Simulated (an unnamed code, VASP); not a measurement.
Two plane-wave programs on Mg3AsPb

```xyz
5
Lattice="5.0692 0.0000 0.0000 0.0000 5.0692 0.0000 0.0000 0.0000 5.0692" Properties=species:S:1:pos:R:3 pbc="T T T"
Mg    2.5346    0.0000    0.0000
Mg    0.0000    2.5346    0.0000
Mg    0.0000    0.0000    2.5346
As    0.0000    0.0000    0.0000
Pb    2.5346    2.5346    2.5346
```

Alike in both runs: functional PBE; k mesh 8 × 8 × 8; occupations gaussian, width 0.1 eV; no spin polarisation.

The unnamed code relaxed the structure, and its values are those at the end. VASP's run is a single point on that final structure, the one shown.

|  | VASP | unnamed code |
| --- | --- | --- |
| version | VASP 6.6.1 | unnamed code |
| potentials or method | VASP PAW PBE potentials, release 64 (Mg, As, Pb_d) | scalar-relativistic, plane waves, PAW |
| plane-wave cutoff (eV) | 520 | 420 |
| valence electrons in the cell | 25 | 59 |

|  | VASP | unnamed code | unnamed code less VASP |
| --- | --- | --- | --- |
| gap on the k mesh at the Fermi level (eV) | none | none | - |
| pressure (GPa) | 0.0 | 0.0 | +0.02 |

A gap of «none» marks a metal or a gap that the smearing closes. VASP's potentials hold 25 valence electrons a cell and the unnamed code's 59, so a difference there can come from the potentials and not from the codes.

Spin-orbit coupling is off throughout.

Run times:

- unnamed code: 26 s of wall time on 1 thread of an Arm Neoverse V2, started by `dft run input.yaml --threads 1 --pin off --max-ram 2048MiB --backend cpu --events-out ev --progress --plain --runs-dir out`.

Each time is that of a single run on a shared host, so it is rough. The unnamed code's time covers its whole relaxation, of 3 steps. The unnamed code was a development build. These times show the scale of the cost.
